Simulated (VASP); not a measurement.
# PtS2 (P-3m1) in VASP: notebook, part 2 of 2

VASP 6.6.1.

### Step 4. Single point, revPBE+D4 (16.23 Å³/atom)

This run uses another cell than the first one, of 16.23 Å³/atom.

INCAR

```
ALGO     = Normal         # electronic algorithm
EDIFF    = 1E-6           # SCF threshold, eV
ENCUT    = 500            # plane-wave cutoff, eV
GGA      = RE             # functional
GGA_COMPAT= F            
ISIF     = 2              # what is computed and relaxed
ISMEAR   = 0              # smearing method
IVDW     = 13             # dispersion correction
LASPH    = T              # aspherical terms in the spheres
LCHARG   = F              # write CHGCAR
LREAL    = F              # projectors in reciprocal space
LWAVE    = F              # write WAVECAR
NBANDS   = 18             # bands
NELM     = 120            # most SCF steps
PREC     = Accurate       # precision mode
SIGMA    = 0.05           # smearing width, eV
```

KPOINTS

```
k-points
0
Gamma
  8 8 6
```

POSCAR

```
PtS2
1.0
    3.5682205457      0.0000000001      0.0000000000
   -1.7841102729      3.0901696388      0.0000000000
    0.0000000000      0.0000000000      4.4170537729
Pt S
1 2
Direct
    0.0000000000      0.0000000000      0.0000000000
    0.3333333333      0.6666666667      0.2718351069
    0.6666666667      0.3333333333      0.7281648931
```

Potentials or basis: VASP PAW PBE potentials, release 64 (Pt, S).

Launch:

```console
cat potpaw_PBE.64/Pt/POTCAR potpaw_PBE.64/S/POTCAR > POTCAR
mpirun -np 1 vasp_std > vasp.out
```

OUTCAR:

```text
EDIFF = 1E-6
   ENCUT = 500
   GGA = RE
   ISIF = 2
   ISMEAR = 0
   IVDW = 13
   LASPH = T
   LREAL = F
   NELM = 120
   PREC = Accurate

 ion  position               nearest neighbor table
   1  0.000  0.000  0.000-   2 2.38   3 2.38   2 2.38   3 2.38   3 2.38   2 2.38
   2  0.333  0.667  0.272-   1 2.38   1 2.38   1 2.38
   3  0.667  0.333  0.728-   1 2.38   1 2.38   1 2.38

  LATTYP: Found a hexagonal cell.
 ALAT       =     3.5682205457
 C/A-ratio  =     1.2378869849

  Lattice vectors:

 A1 = (   3.5682205457,   0.0000000001,   0.0000000000)
 A2 = (  -1.7841102729,   3.0901696388,   0.0000000000)
 A3 = (   0.0000000000,   0.0000000000,   4.4170537729)

Analysis of symmetry for initial positions (statically):
=====================================================================
 Subroutine PRICEL returns:
 Original cell was already a primitive cell.

 Routine SETGRP: Setting up the symmetry group for a
 hexagonal supercell.

 Subroutine GETGRP returns: Found 12 space group operations
 (whereof 12 operations were pure point group operations)
 out of a pool of 24 trial point group operations.

The static configuration has the point symmetry D_3d.

Analysis of symmetry for dynamics (positions and initial velocities):
=====================================================================
 Subroutine PRICEL returns:
 Original cell was already a primitive cell.

 Routine SETGRP: Setting up the symmetry group for a
 hexagonal supercell.

 Subroutine GETGRP returns: Found 12 space group operations
 (whereof 12 operations were pure point group operations)
 out of a pool of 24 trial point group operations.

The dynamic configuration has the point symmetry D_3d.

 Subroutine INISYM returns: Found 12 space group operations
 (whereof 12 operations are pure point group operations),
 and found     1 'primitive' translations

----------------------------------------------------------------------------------------

                                     Primitive cell

  volume of cell :      48.7042

  direct lattice vectors                    reciprocal lattice vectors
     3.568220546  0.000000000  0.000000000     0.280251735  0.161803415  0.000000000
    -1.784110273  3.090169639  0.000000000    -0.000000000  0.323606830  0.000000000
     0.000000000  0.000000000  4.417053773     0.000000000  0.000000000  0.226395252

  length of vectors
     3.568220546  3.568220546  4.417053773     0.323606830  0.323606830  0.226395252

  position of ions in fractional coordinates (direct lattice)
     0.000000000  0.000000000  0.000000000
     0.333333333  0.666666667  0.271835107
     0.666666667  0.333333333  0.728164893

  ion indices of the primitive-cell ions
   primitive index   ion index
                 1           1
                 2           2
                 3           3

----------------------------------------------------------------------------------------

 KPOINTS: k-points

Automatic generation of k-mesh.
 Grid dimensions read from file:
 generate k-points for:    8    8    6

 Generating k-lattice:

  Cartesian coordinates                     Fractional coordinates (reciprocal lattice)
     0.035031467  0.020225427  0.000000000     0.125000000  0.000000000  0.000000000
    -0.000000000  0.040450854  0.000000000    -0.000000000  0.125000000  0.000000000
     0.000000000  0.000000000  0.037732542     0.000000000  0.000000000  0.166666667

  Length of vectors
     0.040450854  0.040450854  0.037732542

  Shift w.r.t. Gamma in fractional coordinates (k-lattice)
     0.000000000  0.000000000  0.000000000

 Subroutine IBZKPT returns following result:
 ===========================================

 Found     50 irreducible k-points:

 Following reciprocal coordinates:
            Coordinates               Weight
  0.000000  0.000000  0.000000      1.000000
  0.125000  0.000000  0.000000      6.000000
  0.250000  0.000000  0.000000      6.000000
  0.375000 -0.000000  0.000000      6.000000
  0.500000  0.000000  0.000000      3.000000
  0.125000  0.125000  0.000000      6.000000
[... 16 lines left out ...]
 -0.125000  0.500000  0.166667     12.000000
  0.250000  0.250000  0.166667     12.000000
 [... further k-points ...]
   k-points           NKPTS =     50   k-points in BZ     NKDIM =     50   number of bands    NBANDS=     18
   number of dos      NEDOS =    301   number of ions     NIONS =      3
   total plane-waves  NPLWV =  25088
   dimension x,y,z NGX =    28 NGY =   28 NGZ =   32
   dimension x,y,z NGXF=    56 NGYF=   56 NGZF=   64
   ions per type =               1   2
   NGX,Y,Z   is equivalent  to a cutoff of  13.05, 13.05, 12.04 a.u.
   NGXF,Y,Z  is equivalent  to a cutoff of  26.09, 26.09, 24.09 a.u.
 SYSTEM =  unknown system
   PREC   = accura    normal or accurate (medium, high low for compatibility)
   ISTART =      0    job   : 0-new  1-cont  2-samecut
   ICHARG =      2    charge: 1-file 2-atom 10-const
   ISPIN  =      1    spin polarized calculation?
   LNONCOLLINEAR =      F non collinear calculations
   LSORBIT =      F    spin-orbit coupling
   LASPH  =      T    aspherical Exc in radial PAW
   ENCUT  =  500.0 eV  36.75 Ry    6.06 a.u.   6.51  6.51  8.05*2*pi/ulx,y,z
   NELM   =    120;   NELMIN=  2; NELMDL= -5     # of ELM steps
   EDIFF  = 0.1E-05   stopping-criterion for ELM
   LREAL  =      F    real-space projection
   EDIFFG = 0.1E-04   stopping-criterion for IOM
   NSW    =      0    number of steps for IOM
   IBRION =     -1    ionic relax: 0-MD 1-quasi-New 2-CG
   NFREE  =      0    steps in history (QN), initial steepest desc. (CG)
   ISIF   =      2    stress and relaxation
   ISYM   =      2    0-nonsym 1-usesym 2-fastsym
   POTIM  = 0.5000    time-step for ionic-motion
   TEBEG  =    0.0;   TEEND  =   0.0 temperature during run
   PSTRESS=    0.0 pullay stress
   NELECT =      22.0000    total number of electrons
   NUPDOWN=      -1.0000    fix difference up-down
   EMIN   =  10.00;   EMAX   =-10.00  energy-range for DOS
   EFERMI =   0.00;   METHOD = LEGACY
   ISMEAR =     0;   SIGMA  =   0.05  broadening in eV -4-tet -1-fermi 0-gaus
   EFERMI_NEDOS =   21; number of points for ismear=-14 and -15
   IALGO  =     38    algorithm
   IMIX   =      4    mixing-type and parameters
     AMIX     =   0.40;   BMIX     =  1.00
     AMIX_MAG =   1.60;   BMIX_MAG =  1.00
  volume/ion in A,a.u.               =      16.23       109.56
  Fermi-wavevector in a.u.,A,eV,Ry     =   1.256108  2.373699 21.467356  1.577806
  Thomas-Fermi vector in A             =   2.389832
   LORBIT       =      0    0 simple, 1 ext, 2 COOP (PROOUT), +10 PAW based schemes
   GGA     = RE    functional components
   LHFCALC =     F    Hartree Fock is set to
   AEXX    =    0.0000 exact exchange contribution
   IVDW    =    13    specifies the selected vdW correction
   LEPSILON=     F    determine dielectric tensor
   LRPA    =     F    only Hartree local field effects (RPA)
 non-spin polarized calculation
 Gauss-broadening in eV      SIGMA  =   0.05
  energy-cutoff  :      500.00
  volume of cell :       48.70
 maximum number of plane-waves:      1265
 NGX is ok and might be reduce to    28

 number of electron      21.9999999 magnetization

 Free energy of the ion-electron system (eV)
  ---------------------------------------------------
  ext. energy  EPLUGINS =         0.00000000
  ---------------------------------------------------
  free energy    TOTEN  =       -13.95236085 eV

  energy without entropy =      -13.95207730  energy(sigma->0) =      -13.95221907

 E-fermi :   8.9726     XC(G=0): -11.3546

 val. band max:        8.8394537215   @ k =  -0.0000   0.1250   0.1667
 cond. band min:       9.0072149717   @ k =   0.1250   0.1250   0.5000
 fundamental gap:      0.1677612502
 Fermi energy:         8.9725842006

 k-point     1 :       0.0000    0.0000    0.0000
  band No.  band energies     occupation
      1      -7.4687      2.00000
      2      -3.4485      2.00000
      3       0.9537      2.00000
      4       1.6616      2.00000
      5       1.6616      2.00000
      6       4.6101      2.00000
[... 10 lines left out ...]
     17      16.2066      0.00000
     18      21.2441      0.00000
[... 466 lines left out ...]
      2      -4.6990      2.00000
      3       1.5469      2.00000
      4       1.9699      2.00000
      5       2.4451      2.00000
      6       3.5092      2.00000
[... 10 lines left out ...]
     17      17.1697      0.00000
     18      18.6070      0.00000

 [... further k-points ...]

------------------------ aborting loop because EDIFF is reached ----------------------------------------

  DFT-D4 for vdW energy calculation

  Edisp (eV):   -2.76233

  FORCE on cell =-STRESS in cart. coord.  units (eV):
  Direction    XX          YY          ZZ          XY          YZ          ZX
  --------------------------------------------------------------------------------------
  -------------------------------------------------------------------------------------
  Total       0.24201     0.24201     0.33296     0.00000     0.00000     0.00000
  in kB       7.96132     7.96132    10.95307     0.00000     0.00000     0.00000
  external pressure =        8.96 kB  Pullay stress =        0.00 kB

 VOLUME and BASIS-vectors are now :
 -----------------------------------------------------------------------------
  energy-cutoff  :      500.00
  volume of cell :       48.70
      direct lattice vectors                 reciprocal lattice vectors
     3.568220546  0.000000000  0.000000000     0.280251735  0.161803415  0.000000000
    -1.784110273  3.090169639  0.000000000    -0.000000000  0.323606830  0.000000000
     0.000000000  0.000000000  4.417053773     0.000000000  0.000000000  0.226395252

 POSITION                                       TOTAL-FORCE (eV/Angst)
 -----------------------------------------------------------------------------------
      0.00000      0.00000      0.00000        -0.000000     -0.000000      0.000000
     -0.00000      2.06011      1.20071         0.000000      0.000000     -0.041856
      1.78411      1.03006      3.21634        -0.000000     -0.000000      0.041856
 -----------------------------------------------------------------------------------
    total drift:                               -0.000000     -0.000000     -0.000000

  FREE ENERGIE OF THE ION-ELECTRON SYSTEM (eV)
  ---------------------------------------------------
  free  energy   TOTEN  =       -16.7146950637 eV

  energy  without entropy=      -16.7144115097  energy(sigma->0) =      -16.71455329
```

It took 46 s on 1 thread of Intel Xeon 8481C, shared host; peak memory 0.19 GiB.

Results:

```
Free energy                : -16.7147 eV
Pressure                   : 0.9 GPa
Largest force              : 0.042 eV/Å
Band gap on the k mesh     : zero (bands 11 and 12 overlap by 0.23 eV)
Dispersion energy per atom : -0.921 eV
```

Forces on the atoms (eV/Å):
```
Pt   0.000  0.000  0.000
S    0.000  0.000 -0.042
S    0.000  0.000  0.042
```

Stress tensor (GPa, compression positive):
```
0.80 0.00 0.00
0.00 0.80 0.00
0.00 0.00 1.10
```

Caveat: the PAW data sets were made with another functional, which shifts forces and pressure a little; spin-orbit coupling is left out, which moves the levels of the heavy elements.

### Step 5. Single point, RPBE+D4 (16.35 Å³/atom)

This run uses another cell than the first one, of 16.35 Å³/atom.

INCAR

```
ALGO     = Normal         # electronic algorithm
EDIFF    = 1E-6           # SCF threshold, eV
ENCUT    = 500            # plane-wave cutoff, eV
GGA      = RP             # functional
GGA_COMPAT= False        
ISIF     = 2              # what is computed and relaxed
ISMEAR   = 0              # smearing method
IVDW     = 13             # dispersion correction
LASPH    = True           # aspherical terms in the spheres
LCHARG   = False          # write CHGCAR
LREAL    = False          # projectors in reciprocal space
LWAVE    = False          # write WAVECAR
NBANDS   = 18             # bands
NELM     = 120            # most SCF steps
PREC     = Accurate       # precision mode
SIGMA    = 0.05           # smearing width, eV
```

KPOINTS is that of step 4.

POSCAR

```
PtS2
1.0
    3.5753692526      0.0000000001      0.0000000000
   -1.7876846264      3.0963606006      0.0000000000
    0.0000000000      0.0000000000      4.4310220646
Pt S
1 2
Direct
    0.0000000000      0.0000000000      0.0000000000
    0.3333333333      0.6666666667      0.2713640156
    0.6666666667      0.3333333333      0.7286359844
```

Launch:

```console
cat potpaw_PBE.64/Pt/POTCAR potpaw_PBE.64/S/POTCAR > POTCAR
mpirun -np 1 vasp_std > vasp.out
```

Wall time 33 s (1 thread of Intel Xeon 8481C, shared host); peak memory 0.19 GiB.

The run converged. Its results:

```
Free energy                : -16.8171 eV
Pressure                   : -0.6 GPa
Largest force              : 0.047 eV/Å
Band gap on the k mesh     : zero (bands 11 and 12 overlap by 0.21 eV)
Dispersion energy per atom : -1.020 eV
```

Forces in eV/Å, atoms in the order of the input:
```
Pt   0.000  0.000  0.000
S    0.000  0.000 -0.047
S    0.000  0.000  0.047
```

Stress tensor (GPa, compression positive):
```
-0.68  0.00  0.00
 0.00 -0.68  0.00
 0.00  0.00 -0.47
```

Levels at points of the mesh, in eV from the Fermi level:
```
           k point  band 8  band 9  band 10  band 11  band 12  band 13  band 14  band 15
(0.00, 0.00, 0.00)   -2.58   -1.68    -1.68     0.25     0.76     0.76     3.24     5.21
(0.50, 0.00, 0.00)   -4.04   -3.69    -3.61    -3.12     0.61     2.47     5.51     6.53
(0.00, 0.00, 0.50)   -3.42   -2.50    -2.50    -1.63     2.34     2.34     5.49     6.57
(0.50, 0.00, 0.50)   -3.73   -3.34    -3.17    -1.47     0.38     1.66     4.85     5.46
```

Caveat: the dispersion term is far too large for a dense solid, which distorts pressure and volume; the PAW data sets were made with another functional, which shifts forces and pressure a little; spin-orbit coupling is left out, which moves the levels of the heavy elements.

### Step 6. Overview

| level | cell | gap on the mesh (eV) | pressure (GPa) | largest force (eV/Å) |
| --- | --- | --- | --- | --- |
| PBE+D4 | a = 3.583, b = 3.583, c = 4.595 Å, angles 90.0, 90.0, 120.0°, 3 atoms, atomic positions A | 0.02 | 0.4 | 0.04 |
| PBE+D4 | a = 3.585, b = 3.585, c = 4.589 Å, angles 90.0, 90.0, 120.0°, 3 atoms, atomic positions A | 0.02 | 0.3 | 0.03 |
| revPBE+D4 | a = 3.568, b = 3.568, c = 4.417 Å, angles 90.0, 90.0, 120.0°, 3 atoms, atomic positions B | none | 0.9 | 0.04 |
| RPBE+D4 | a = 3.575, b = 3.575, c = 4.431 Å, angles 90.0, 90.0, 120.0°, 3 atoms, atomic positions C | none | -0.6 | 0.05 |

Alike in all rows: task single point; potentials or basis VASP PAW PBE potentials, release 64 (Pt, S); no spin polarisation; k mesh 8 × 8 × 6; cutoff (eV) 500; smearing gaussian 0.05 eV.

Caveats: spin-orbit coupling is left out, which moves the levels of the heavy elements; the PAW data sets were made with another functional, which shifts forces and pressure a little (at least some runs); the smearing spreads over this small gap (at least some runs); the dispersion term is far too large for a dense solid, which distorts pressure and volume (at least some runs).

Absolute energies hang on the potentials; compare differences alone.

The gap in the log of VASP goes by the Fermi energy; the results here count the filled bands.